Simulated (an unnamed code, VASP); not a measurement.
# MgZr2N: VASP beside the unnamed code

INCAR

```
ALGO = Normal
EDIFF = 1E-6
ENCUT = 840
GGA = PE
GGA_COMPAT = False
ISIF = 2
ISMEAR = 0
ISPIN = 2
LASPH = True
LCHARG = False
LMAXMIX = 4
LORBIT = 11
LREAL = False
LWAVE = False
MAGMOM = 0 1 1 0
NBANDS = 32
NELM = 200
PREC = Accurate
SIGMA = 0.1
```

File KPOINTS:

```
k-points
0
Gamma
  6 6 2
```

POSCAR

```
MgZr2N
1.0
    3.2688268424      0.0000000000      0.0000000000
   -1.6344134212      2.8308870861      0.0000000000
    0.0000000000      0.0000000000     10.0907725803
Mg Zr N
1 2 1
Direct
    0.0000000000      0.0000000000      0.5000000000
    0.0000000000      0.0000000000      0.8131292615
    0.0000000000      0.0000000000      0.1868707385
    0.0000000000      0.0000000000      0.0000000000
```

Input for the unnamed code:

```yaml
crystal:
  lattice:
    - [3.2688268424, 0.0, 0.0]
    - [-1.6344134212, 2.8308870861, 0.0]
    - [0.0, 0.0, 10.0907725803]
  atoms:
    - { symbol: Mg, position: [0.0, 0.0, 0.5] }
    - { symbol: Zr, position: [0.0, 0.0, 0.8131292615], spin: 1.0 }
    - { symbol: Zr, position: [0.0, 0.0, 0.1868707385], spin: 1.0 }
    - { symbol: "N", position: [0.0, 0.0, 0.0] }
basis:
  ecutwfc: 420
kpoints:
  mp_grid: { grid: [6, 6, 2] }
hamiltonian:
  xc: pbe
scf:
  occupations: { method: gaussian, width: 0.1 }
  lower_state_search: "off"
output:
  forces: true
  stress: true
  eigenvalues: true
  populations: true
magnetization:
  spin_polarized: true
```

Alike in both runs: task single point; functional PBE; k mesh 6 × 6 × 2; occupations gaussian, width 0.1 eV; collinear spin.

|  | VASP | unnamed code |
| --- | --- | --- |
| version | VASP 6.6.1 | unnamed code |
| potentials or method | VASP PAW PBE potentials, release 64 (Mg_sv, Zr_sv, N) | scalar-relativistic, plane waves, PAW |
| plane-wave cutoff (eV) | 840 | 420 |
| valence electrons in the cell | 39 | 39 |

The unnamed code gave:

```
gap on the k mesh at the Fermi level (eV)                     : none
pressure (GPa)                                                : 0.0
traceless stress, the component that is largest in VASP (GPa) : 0.01
rms of the force components (eV/Å)                            : 0.002
net moment per atom (μB)                                      : 0.00
```

Task: Which values does VASP return?

Result: gap on the k mesh at the Fermi level (eV): none; pressure (GPa): 0.1; traceless stress, the component that is largest in VASP (GPa): 0.31; rms of the force components (eV/Å): 0.030; net moment per atom (μB): 0.00.

Atom by atom the forces differ by 0.028 eV/Å (rms over components). A gap of «none» marks a metal or a gap that the smearing closes. With one functional, cell and mesh, what is left measures potentials, basis and numerics. The unnamed code's warnings: seeded moment not kept.

The k mesh is coarse, so the values compare programs but aren't converged.

How long it took:

|  | VASP | unnamed code |
| --- | --- | --- |
| wall time | not given | 7.5 s |
| run on | 1 core | 1 thread |
| processor | Intel Xeon Platinum 8259CL (Skylake/Cascade Lake) | Arm Neoverse V1 |
| launch command | `mpirun -np 1 vasp_std > vasp.out` | `dft run input.yaml --threads 1 --pin off --max-ram 2560MiB --backend cpu --events-out ev --progress --plain --runs-dir out` |

Each run was timed once on a host shared with other jobs, which can slow it. A run may also have computed things that aren't shown. The unnamed code was a development build. These times show the scale of the cost.
